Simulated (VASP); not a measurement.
# SiO2 (C2) in VASP: notebook

SiO2 is run at these levels: PBE; tasks: single point, relaxation of cell and atoms.

All numbers are computed with VASP 6.6.1; they aren't measurements. Logs are shortened: lines on timing, memory, paths and dates and some standing lists are left out, and cuts for length are marked.

**1. The cell of the first run**

The typed cell holds 9 atoms: a = 5.023 Å, b = 5.023 Å, c = 5.511 Å, α = 90.01°, β = 90.01°, γ = 60.01°.

**2. Single point, PBE**

Input file INCAR:

```
  PREC = Accurate
  ENCUT = 520
  EDIFF = 1E-6
  ISMEAR = 0
  SIGMA = 0.02
  LREAL = F
  LASPH = T
  NELM = 100
  ALGO = Normal
  ISIF = 2
  LWAVE = F
  LCHARG = T
  GGA = PE
  LELF = T
  LVHAR = T
  NBANDS = 34
```

Input file KPOINTS:

```
Automatic mesh
0
Gamma
  6 6 4
```

Input file POSCAR:

```
SiO2
1.0
    4.3498007676     -2.5119771610      0.0095145719
    4.3498007676      2.5119771610      0.0095145719
   -0.0130712805      0.0000000000      5.5110323179
Si O
3 6
Direct
    0.5225941929      0.4774058071      0.5000000000
   -0.0003748832      0.5235664237      0.8333404474
    0.4764335763      1.0003748832      0.1666595526
    0.2546772432      0.5860055146      0.7049563086
    0.8400433557      0.4151877000      0.6283499204
    0.5848123000      0.1599566443      0.3716500796
    0.4139944854      0.7453227568      0.2950436914
    0.1591607828      0.2553517274      0.0380372212
    0.7446482726      0.8408392172      0.9619627788
```

Potentials or basis: VASP PAW PBE potentials, release 64 (Si, O).

Command:

```
> cat potpaw_PBE.64/Si/POTCAR potpaw_PBE.64/O/POTCAR > POTCAR
> mpirun -np 1 vasp_std > vasp.out
```

OUTCAR:

```text
PREC = Accurate
   ENCUT = 520
   EDIFF = 1E-6
   ISMEAR = 0
   LREAL = F
   LASPH = T
   NELM = 100
   ISIF = 2
   GGA = PE

 ion  position               nearest neighbor table
   1  0.523  0.477  0.500-   5 1.63   6 1.63   4 1.63   7 1.63   3 3.12   2 3.12   3 3.12   2 3.12

   2  1.000  0.524  0.833-   9 1.63   4 1.63   8 1.63   5 1.63   1 3.12   1 3.12   3 3.12   3 3.12

   3  0.476  0.000  0.167-   8 1.63   7 1.63   9 1.63   6 1.63   1 3.12   1 3.12   2 3.12   2 3.12

   4  0.255  0.586  0.705-   2 1.63   1 1.63
   5  0.840  0.415  0.628-   1 1.63   2 1.63
   6  0.585  0.160  0.372-   1 1.63   3 1.63
   7  0.414  0.745  0.295-   3 1.63   1 1.63
   8  0.159  0.255  0.038-   3 1.63   2 1.63
   9  0.745  0.841  0.962-   2 1.63   3 1.63

  LATTYP: Found a base centered monoclinic cell.
 ALAT       =     8.6996223470
 B/A-ratio  =     0.5774910820
 C/A-ratio  =     0.6334812707
 COS(beta)  =    -0.0001844798

  Lattice vectors:

 A1 = (   4.3498007676,  -2.5119771610,   0.0095145719)
 A2 = (   4.3498007676,   2.5119771610,   0.0095145719)
 A3 = (  -0.0130712805,   0.0000000000,   5.5110323179)

Analysis of symmetry for initial positions (statically):
=====================================================================
 Subroutine PRICEL returns:
 Original cell was already a primitive cell.

 Routine SETGRP: Setting up the symmetry group for a
 base centered monoclinic supercell.

 Subroutine GETGRP returns: Found  2 space group operations
 (whereof  2 operations were pure point group operations)
 out of a pool of  4 trial point group operations.

The static configuration has the point symmetry C_2 .

Analysis of symmetry for dynamics (positions and initial velocities):
=====================================================================
 Subroutine PRICEL returns:
 Original cell was already a primitive cell.

 Routine SETGRP: Setting up the symmetry group for a
 base centered monoclinic supercell.

 Subroutine GETGRP returns: Found  2 space group operations
 (whereof  2 operations were pure point group operations)
 out of a pool of  4 trial point group operations.

The dynamic configuration has the point symmetry C_2 .

 Subroutine INISYM returns: Found  2 space group operations
 (whereof  2 operations are pure point group operations),
 and found     1 'primitive' translations

----------------------------------------------------------------------------------------

                                     Primitive cell

  volume of cell :     120.4343

  direct lattice vectors                    reciprocal lattice vectors
     4.349800768 -2.511977161  0.009514572     0.114947197 -0.199046396  0.000272636
     4.349800768  2.511977161  0.009514572     0.114947197  0.199046396  0.000272636
    -0.013071281  0.000000000  5.511032318    -0.000396903  0.000000000  0.181453266

  length of vectors
     5.023035586  5.023035586  5.511047819     0.229852997  0.229852997  0.181453700

  position of ions in fractional coordinates (direct lattice)
     0.522594193  0.477405807  0.500000000
     0.999625117  0.523566424  0.833340447
     0.476433576  0.000374883  0.166659553
     0.254677243  0.586005515  0.704956309
     0.840043356  0.415187700  0.628349920
     0.584812300  0.159956644  0.371650080
     0.413994485  0.745322757  0.295043691
     0.159160783  0.255351727  0.038037221
     0.744648273  0.840839217  0.961962779

  ion indices of the primitive-cell ions
   primitive index   ion index
                 1           1
                 2           2
                 3           3
                 4           4
                 5           5
                 6           6
                 7           7
                 8           8
                 9           9

----------------------------------------------------------------------------------------

 KPOINTS: Automatic mesh

Automatic generation of k-mesh.
 Grid dimensions read from file:
 generate k-points for:    6    6    4

 Generating k-lattice:

  Cartesian coordinates                     Fractional coordinates (reciprocal lattice)
     0.019157866 -0.033174399  0.000045439     0.166666667 -0.000000000  0.000000000
     0.019157866  0.033174399  0.000045439    -0.000000000  0.166666667  0.000000000
    -0.000099226  0.000000000  0.045363316     0.000000000  0.000000000  0.250000000

  Length of vectors
     0.038308833  0.038308833  0.045363425

  Shift w.r.t. Gamma in fractional coordinates (k-lattice)
     0.000000000  0.000000000  0.000000000

 Subroutine IBZKPT returns following result:
 ===========================================

 Found     47 irreducible k-points:

 Following reciprocal coordinates:
            Coordinates               Weight
  0.000000  0.000000  0.000000      1.000000
  0.166667  0.000000 -0.000000      4.000000
  0.333333  0.000000 -0.000000      4.000000
  0.500000 -0.000000 -0.000000      2.000000
  0.166667  0.166667 -0.000000      2.000000
[... 63 lines left out ...]

 Free energy of the ion-electron system (eV)
  ---------------------------------------------------
  ext. energy  EPLUGINS =         0.00000000
  ---------------------------------------------------
  free energy    TOTEN  =       -71.14582319 eV

  energy without entropy =      -71.14582319  energy(sigma->0) =      -71.14582319

 E-fermi :   0.7311     XC(G=0):  -8.8898

 val. band max:        0.6227868376   @ k =  -0.3333   0.3333   0.0000
 cond. band min:       6.3018172607   @ k =   0.0000   0.0000   0.0000
 fundamental gap:      5.6790304230
 Fermi energy:         0.7311391374

 k-point     1 :       0.0000    0.0000    0.0000
  band No.  band energies     occupation
      1     -18.6206      2.00000
      2     -17.1817      2.00000
      3     -17.1815      2.00000
      4     -16.5854      2.00000
      5     -16.5481      2.00000
      6     -16.5480      2.00000
[... 26 lines left out ...]
     33      13.2424      0.00000
     34      13.2472      0.00000

 k-point     2 :       0.1667    0.0000   -0.0000
  band No.  band energies     occupation
      1     -18.5452      2.00000
      2     -17.2744      2.00000
      3     -17.1731      2.00000
      4     -16.5966      2.00000
      5     -16.5607      2.00000
      6     -16.5535      2.00000
[... 26 lines left out ...]
     33      12.9015      0.00000
     34      13.1068      0.00000

 k-point     3 :       0.3333    0.0000   -0.0000
  band No.  band energies     occupation
      1     -18.3432      2.00000
      2     -17.5210      2.00000
      3     -17.1555      2.00000
      4     -16.6103      2.00000
      5     -16.5803      2.00000
      6     -16.5683      2.00000
[... 26 lines left out ...]
     33      12.7018      0.00000
     34      12.8227      0.00000

 k-point     4 :       0.5000   -0.0000   -0.0000
  band No.  band energies     occupation
      1     -18.1687      2.00000
      2     -17.7208      2.00000
      3     -17.1461      2.00000
      4     -16.6138      2.00000
      5     -16.5880      2.00000
      6     -16.5774      2.00000
[... 26 lines left out ...]
     33      12.2520      0.00000
     34      12.8726      0.00000

 k-point     5 :       0.1667    0.1667   -0.0000
  band No.  band energies     occupation
      1     -18.5452      2.00000
      2     -17.2743      2.00000
      3     -17.1732      2.00000
      4     -16.5966      2.00000
      5     -16.5606      2.00000
      6     -16.5536      2.00000
[... 621 lines left out ...]
 k-point    22 :       0.5000    0.1667    0.2500
  band No.  band energies     occupation
      1     -18.1440      2.00000
      2     -17.7108      2.00000
      3     -17.1893      2.00000
      4     -16.6154      2.00000
      5     -16.5970      2.00000
      6     -16.5684      2.00000
[... 26 lines left out ...]
     33      12.0217      0.00000
     34      12.4961      0.00000

 k-point    23 :      -0.3333    0.1667    0.2500
  band No.  band energies     occupation
      1     -18.1459      2.00000
      2     -17.7045      2.00000
      3     -17.1966      2.00000
      4     -16.6107      2.00000
      5     -16.5987      2.00000
      6     -16.5683      2.00000
[... 26 lines left out ...]
     33      12.2265      0.00000
     34      12.4724      0.00000

 k-point    24 :      -0.1667    0.1667    0.2500
  band No.  band energies     occupation
      1     -18.3168      2.00000
      2     -17.6919      2.00000
      3     -17.0060      2.00000
      4     -16.5980      2.00000
      5     -16.5848      2.00000
      6     -16.5603      2.00000
[... 26 lines left out ...]
     33      12.4645      0.00000
     34      12.8640      0.00000

 [... further k-points ...]
[... 5 lines left out ...]
  --------------------------------------------------------------------------------------
  -------------------------------------------------------------------------------------
  Total        0.0712369      0.0648555      0.0976602      0.0000000      0.0000000      0.0007853
  in kB        0.9476882      0.8627943      1.2992064      0.0000000      0.0000000      0.0104465
  external PRESSURE =       1.0365629 kB  Pullay stress =       0.0000000 kB

 VOLUME and BASIS-vectors are now :
 -----------------------------------------------------------------------------
  energy-cutoff  :      520.00
  volume of cell :      120.43
      direct lattice vectors                 reciprocal lattice vectors
     4.349800768 -2.511977161  0.009514572     0.114947197 -0.199046396  0.000272636
     4.349800768  2.511977161  0.009514572     0.114947197  0.199046396  0.000272636
    -0.013071281  0.000000000  5.511032318    -0.000396903  0.000000000  0.181453266

 POSITION                                       TOTAL-FORCE (eV/Angst)
 -----------------------------------------------------------------------------------
      4.34327     -0.11351      2.76503         0.000000     -0.011382      0.000000
      6.61469     -1.19585      4.60706         0.009675      0.005773      0.000070
      2.07184     -1.19585      0.92300        -0.009675      0.005773     -0.000070
      3.64759      0.83229      3.89304        -0.003873     -0.007236     -0.002334
      5.45179     -1.06723      3.47480         0.004440      0.006543      0.002453
      3.23474     -1.06723      2.05526        -0.004440      0.006543     -0.002453
      5.03894      0.83229      1.63703         0.003873     -0.007236      0.002334
      1.80255      0.24163      0.21357         0.008133      0.000611     -0.002080
      6.88398      0.24163      5.31649        -0.008133      0.000611      0.002080
 -----------------------------------------------------------------------------------
    total drift:                               -0.000000     -0.000125     -0.000000

  FREE ENERGIE OF THE ION-ELECTRON SYSTEM (eV)
  ---------------------------------------------------
  free  energy   TOTEN  =       -71.1458231912 eV

  energy  without entropy=      -71.1458231912  energy(sigma->0) =      -71.14582319
```

Wall time 94 s (1 thread of Intel Xeon 6975P-C (Granite Rapids), shared host); peak memory 0.31 GiB.

Results:

```
Free energy            : -71.1458 eV
Pressure               : 0.1 GPa
Largest force          : 0.011 eV/Å
Band gap on the k mesh : 5.68 eV (least direct gap 6.01 eV)
```

Forces on the atoms (eV/Å):
```
Si   0.000 -0.011  0.000
Si   0.010  0.006  0.000
Si  -0.010  0.006  0.000
O   -0.004 -0.007 -0.002
O    0.004  0.007  0.002
O   -0.004  0.007 -0.002
O    0.004 -0.007  0.002
O    0.008  0.001 -0.002
O   -0.008  0.001  0.002
```

Levels at points of the mesh, in eV from the valence-band top:
```
           k point  band 20  band 21  band 22  band 23  band 24  band 25  band 26  band 27  band 28  band 29
(0.00, 0.00, 0.00)    -0.94    -0.94    -0.49    -0.34    -0.33     5.68     9.07     9.07     9.33     9.33
(0.50, 0.00, 0.00)    -1.08    -1.02    -0.80    -0.26    -0.01     7.83     8.62     9.44     9.51    10.09
(0.50, 0.50, 0.00)    -1.08    -1.02    -0.80    -0.26    -0.01     7.83     8.62     9.44     9.51    10.09
(0.00, 0.00, 0.50)    -1.56    -1.13    -0.12    -0.12    -0.12     7.57     7.57     8.77     9.56     9.56
(0.50, 0.00, 0.50)    -1.15    -0.84    -0.76    -0.60    -0.21     8.38     8.95     9.40     9.57     9.96
(0.50, 0.50, 0.50)    -1.15    -0.84    -0.76    -0.60    -0.21     8.38     8.95     9.40     9.57     9.96
```

**3. Single point, PBE**

Input file INCAR:

```
SYSTEM = SiO2
PREC     = Accurate       ! precision mode
ENCUT    = 520            ! plane-wave cutoff, eV
EDIFF    = 1E-6           ! SCF threshold, eV
ISMEAR   = 0              ! smearing method
SIGMA    = 0.01           ! smearing width, eV
LREAL    = .FALSE.        ! projectors in reciprocal space
LASPH    = .TRUE.         ! aspherical terms in the spheres
NELM     = 100            ! most SCF steps
ALGO     = Normal         ! electronic algorithm
ISIF     = 2              ! what is computed and relaxed
LWAVE    = .FALSE.        ! write WAVECAR
LCHARG   = .FALSE.        ! write CHGCAR
GGA      = PE             ! functional
NBANDS   = 34             ! bands
```

Input file KPOINTS:

```
regular mesh
0
G
  6 6 4
  0 0 0
```

POSCAR is that of step 2.

Potentials or basis: VASP PAW PBE potentials, release 64 (Si, O).

Command:

```
> cat potpaw_PBE.64/Si/POTCAR potpaw_PBE.64/O/POTCAR > POTCAR
> mpirun -np 1 vasp_std > vasp.out
```

It took 92 s on 1 thread of Intel Xeon 6975P-C (Granite Rapids), shared host; peak memory 0.31 GiB.

The run converged. Its results:

| Quantity | Value |
| --- | --- |
| Free energy | -71.1458 eV |
| Pressure | 0.1 GPa |
| Largest force | 0.011 eV/Å |
| Band gap on the k mesh | 5.68 eV (least direct gap 6.01 eV) |

Forces on the atoms (eV/Å):
```
Si   0.000 -0.011  0.000
Si   0.010  0.006  0.000
Si  -0.010  0.006  0.000
O   -0.004 -0.007 -0.002
O    0.004  0.007  0.002
O   -0.004  0.007 -0.002
O    0.004 -0.007  0.002
O    0.008  0.001 -0.002
O   -0.008  0.001  0.002
```

Levels at points of the mesh, in eV from the valence-band top:
| k point | band 20 | band 21 | band 22 | band 23 | band 24 | band 25 | band 26 | band 27 | band 28 | band 29 |
| --- | --- | --- | --- | --- | --- | --- | --- | --- | --- | --- |
| (0.00, 0.00, 0.00) | -0.94 | -0.94 | -0.49 | -0.34 | -0.33 | 5.68 | 9.07 | 9.07 | 9.33 | 9.33 |
| (0.50, 0.00, 0.00) | -1.08 | -1.02 | -0.80 | -0.26 | -0.01 | 7.83 | 8.62 | 9.44 | 9.51 | 10.09 |
| (0.50, 0.50, 0.00) | -1.08 | -1.02 | -0.80 | -0.26 | -0.01 | 7.83 | 8.62 | 9.44 | 9.51 | 10.09 |
| (0.00, 0.00, 0.50) | -1.56 | -1.13 | -0.12 | -0.12 | -0.12 | 7.57 | 7.57 | 8.77 | 9.56 | 9.56 |
| (0.50, 0.00, 0.50) | -1.15 | -0.84 | -0.76 | -0.60 | -0.21 | 8.38 | 8.95 | 9.40 | 9.57 | 9.96 |
| (0.50, 0.50, 0.50) | -1.15 | -0.84 | -0.76 | -0.60 | -0.21 | 8.38 | 8.95 | 9.40 | 9.57 | 9.96 |

**4. Relaxation of cell and atoms, PBE**

Input file INCAR:

```
PREC     = Accurate       # precision mode
ENCUT    = 600            # plane-wave cutoff, eV
EDIFF    = 1E-6           # SCF threshold, eV
ISMEAR   = 0              # smearing method
SIGMA    = 0.01           # smearing width, eV
LREAL    = F              # projectors in reciprocal space
LASPH    = T              # aspherical terms in the spheres
NELM     = 100            # most SCF steps
ALGO     = Normal         # electronic algorithm
ISIF     = 3              # what is computed and relaxed
LWAVE    = F              # write WAVECAR
LCHARG   = F              # write CHGCAR
GGA      = PE             # functional
IBRION   = 2              # ionic algorithm
NSW      = 80             # ionic steps
EDIFFG   = -0.001         # ionic threshold
```

Input file KPOINTS:

```
Automatic mesh
0
Gamma
  6 6 4
```

POSCAR is that of step 3.

Command:

```
> cat potpaw_PBE.64/Si/POTCAR potpaw_PBE.64/O/POTCAR > POTCAR
> mpirun -np 1 vasp_std > vasp.out
```

Run time: 20 min. Hardware: 1 thread of Intel Xeon 6975P-C (Granite Rapids), shared host; peak memory 0.36 GiB.

Results (log left out):

| Item | Value |
| --- | --- |
| Free energy | -71.1691 eV |
| Relaxed volume | 13.34 Å³/atom |
| Relaxed cell | a = 5.017 Å, b = 5.017 Å, c = 5.508 Å, α = 90.00°, β = 90.00°, γ = 60.00° |
| Space group after relaxing (to 0.1 Å) | P3_121 (No. 152) |
| Energy gained by relaxing | 0.0 meV/atom |
| Ionic steps | 49 |
| Pressure after relaxing | 0.0 GPa |
| Band gap on the k mesh | 5.69 eV (least direct gap 6.02 eV) |

Step by step:
| step | energy change (eV) | largest force (eV/Å) | pressure (GPa) | volume (Å³) |
| --- | --- | --- | --- | --- |
| 1 | 0.0000 | 0.0120 | -0.15 | 120.43 |
| 3 | -0.0001 | 0.0074 | 0.02 | 120.33 |
| 5 | -0.0001 | 0.0085 | 0.01 | 120.34 |
| 7 | -0.0001 | 0.0094 | 0.01 | 120.35 |
| 9 | -0.0001 | 0.0048 | -0.01 | 120.35 |
| 11 | -0.0001 | 0.0137 | 0.00 | 120.33 |
| 13 | -0.0001 | 0.0061 | 0.00 | 120.34 |
| 15 | -0.0001 | 0.0042 | -0.01 | 120.34 |
| 17 | -0.0001 | 0.0055 | -0.01 | 120.32 |
| 19 | -0.0001 | 0.0047 | 0.01 | 120.30 |
| 21 | -0.0001 | 0.0153 | -0.02 | 120.27 |
| 23 | -0.0001 | 0.0183 | -0.03 | 120.26 |
| 25 | -0.0001 | 0.0154 | -0.03 | 120.25 |
| 27 | -0.0002 | 0.0050 | -0.03 | 120.20 |
| 29 | -0.0002 | 0.0092 | -0.03 | 120.18 |
| 31 | -0.0002 | 0.0062 | -0.02 | 120.18 |
| 33 | -0.0002 | 0.0102 | 0.03 | 120.11 |
| 35 | -0.0002 | 0.0058 | 0.02 | 120.12 |
| 37 | -0.0002 | 0.0026 | 0.00 | 120.09 |
| 39 | -0.0002 | 0.0024 | 0.00 | 120.09 |
| 41 | -0.0002 | 0.0016 | 0.00 | 120.09 |
| 43 | -0.0002 | 0.0012 | 0.00 | 120.09 |
| 45 | -0.0002 | 0.0038 | 0.00 | 120.09 |
| 47 | -0.0002 | 0.0022 | 0.00 | 120.09 |
| 49 | -0.0002 | 0.0010 | 0.00 | 120.09 |

Final structure:
```yaml
crystal:
  lattice:
    - [4.34502, -2.50873, 0.00981]
    - [4.34502, 2.50873, 0.00981]
    - [-0.01268, 0.00000, 5.50838]
  atoms:
    - { symbol: Si, position: [0.52341, 0.47659, 0.50000] }
    - { symbol: Si, position: [0.99957, 0.52433, 0.83333] }
    - { symbol: Si, position: [0.47567, 0.00043, 0.16667] }
    - { symbol: O, position: [0.25590, 0.58588, 0.70573] }
    - { symbol: O, position: [0.84129, 0.41509, 0.62760] }
    - { symbol: O, position: [0.58491, 0.15871, 0.37240] }
    - { symbol: O, position: [0.41412, 0.74410, 0.29427] }
    - { symbol: O, position: [0.15785, 0.25673, 0.03898] }
    - { symbol: O, position: [0.74327, 0.84215, 0.96102] }
```

Levels at points of the mesh, in eV from the valence-band top:
```csv
k point,band 21,band 22,band 23,band 24,band 25,band 26,band 27,band 28
"(0.00, 0.00, 0.00)",-0.94,-0.51,-0.33,-0.33,5.69,9.08,9.08,9.35
"(0.50, 0.00, 0.00)",-1.02,-0.80,-0.26,-0.01,7.85,8.63,9.45,9.52
"(0.50, 0.50, 0.00)",-1.02,-0.80,-0.26,-0.01,7.85,8.63,9.45,9.51
"(0.00, 0.00, 0.50)",-1.13,-0.13,-0.13,-0.12,7.59,7.59,8.79,9.56
"(0.50, 0.00, 0.50)",-0.85,-0.76,-0.60,-0.21,8.40,8.96,9.41,9.58
"(0.50, 0.50, 0.50)",-0.85,-0.76,-0.60,-0.21,8.40,8.96,9.41,9.58
```

A k mesh can miss the band edges.

**5. Summary**

| task | cell | cutoff (eV) | smearing | gap on the mesh (eV) | pressure (GPa) | largest force (eV/Å) |
| --- | --- | --- | --- | --- | --- | --- |
| single point | as given | 520 | gaussian 0.02 eV | 5.68 | 0.1 | 0.01 |
| single point | as given | 520 | gaussian 0.01 eV | 5.68 | 0.1 | 0.01 |
| relaxation of cell and atoms | relaxed | 600 | gaussian 0.01 eV | 5.69 | 0.0 | - |

Alike in all rows: level PBE; potentials or basis VASP PAW PBE potentials, release 64 (Si, O); no spin polarisation; k mesh 6 × 6 × 4.

Absolute energies hang on the potentials; compare differences alone.
